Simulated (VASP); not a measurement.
PbO:

```
Pb O
1.0
     4.25982    0.00000    0.00000
    -2.12991    3.68911    0.00000
     0.00000    0.00000    5.70662
Pb O
2 2
Direct
  0.33333 0.66667 0.98397
  0.66667 0.33333 0.48397
  0.33333 0.66667 0.39103
  0.66667 0.33333 0.89103
```

This cell differs from its parent crystal: strain +1.5%.

Base run:

| Quantity | Value |
| --- | --- |
| Program | VASP 6.6.1 |
| Functional | PBE |
| Potentials or basis | VASP PAW PBE potentials, release 64 (Pb_d, O) |
| Cutoff | 520 eV |
| k mesh | 12 × 12 × 4 |
| Occupations | fermi-dirac, width 0.02 eV |
| Spin | no spin polarisation |

Its results: band gap on the k mesh 1.97 eV (least direct gap 2.20 eV); pressure -0.3 GPa; largest force 0.118 eV/Å.

Task: The run is repeated on the same cell with these changes: functional from PBE to r2SCAN; occupations from fermi-dirac, width 0.02 eV to gaussian, width 0.01 eV. What comes out?

Result: Band gap on the k mesh 2.14 eV (least direct gap 2.45 eV); pressure -2.4 GPa; largest force 0.040 eV/Å.

Caveats: the structure was generated, so it needn't be the stable form of PbO; spin-orbit coupling is left out, which moves the levels of the heavy elements; the PAW data sets were made with another functional, which shifts forces and pressure a little (at least some runs).

A k mesh can miss the band edges.

Wall-clock times with 4 atoms in the input: PBE single point, 42 s; r2SCAN single point, 2.7 min. They ran on one MPI rank of Intel Xeon 6975P-C (Granite Rapids). Launch command: `mpirun -np 1 vasp_std > vasp.out`. The times give a sense of scale, and aren't a controlled comparison. The hosts were shared, so the times are rough.
